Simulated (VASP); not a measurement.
Wanted: the native input for a VASP 6.6.1 run.

```yaml
Task: single point
Functional: r2SCAN
Potentials_or_basis: VASP PAW PBE potentials, release 64 (B, N)
Cutoff: 660 eV
k_mesh: 10 × 10 × 4
Occupations: gaussian, width 0.01 eV
Spin: no spin polarisation
Dipole_correction: no
Further_INCAR_settings: ALGO = Normal; EDIFF = 1e-06; NBANDS = 16
```

The system is BN.

```
B N
1.0
     2.50094    0.00000    0.00000
    -1.25047    2.16588    0.00000
     0.00000    0.00000    6.87212
B N
2 2
Direct
  0.33333 0.66667 0.25000
  0.66667 0.33333 0.75000
  0.33333 0.66667 0.75000
  0.66667 0.33333 0.25000
```

The input as run:

POSCAR

```
BN
1.0
    2.5009401750      0.0000000000      0.0000000000
   -1.2504700875      2.1658777249      0.0000000000
    0.0000000000      0.0000000000      6.8721193630
B N
2 2
Direct
    0.3333333333      0.6666666667      0.2500000000
    0.6666666667      0.3333333333      0.7500000000
    0.3333333333      0.6666666667      0.7500000000
    0.6666666667      0.3333333333      0.2500000000
```

INCAR.step1

```
  PREC = Accurate
  ENCUT = 660
  ISMEAR = 0
  SIGMA = 0.01
  LREAL = F
  LASPH = T
  NELM = 120
  NBANDS = 16
  GGA = PE
  ALGO = Normal
  EDIFF = 1E-5
  LWAVE = T
  LCHARG = F
  GGA_COMPAT = F
```

INCAR.step2

```
  PREC = Accurate
  ENCUT = 660
  EDIFF = 1E-6
  ISMEAR = 0
  SIGMA = 0.01
  LREAL = F
  LASPH = T
  NELM = 120
  ALGO = Normal
  ISIF = 2
  LWAVE = F
  LCHARG = F
  METAGGA = R2SCAN
  LMIXTAU = T
  NBANDS = 16
  ISTART = 1
  GGA_COMPAT = F
```

KPOINTS

```
Automatic mesh
0
Gamma
  10 10 4
```

Potentials or basis: VASP PAW PBE potentials, release 64 (B, N).

Launch:

```sh
$ cat potpaw_PBE.64/B/POTCAR potpaw_PBE.64/N/POTCAR > POTCAR
$ cp INCAR.step1 INCAR
$ mpirun -np 1 vasp_std > vasp.out
$ cp INCAR.step2 INCAR
$ mpirun -np 1 vasp_std > vasp.out
```

It gave:

| Quantity | Value |
| --- | --- |
| Pressure | 0.4 GPa |
| Band gap on the k mesh | 4.91 eV (least direct gap 5.41 eV) |

Caveat: the PAW data sets were made with another functional, which shifts forces and pressure a little.

It took 2.4 min on 1 thread of AMD EPYC 7R13 Processor (Zen 3), on a shared host, peak memory 0.16 GiB.
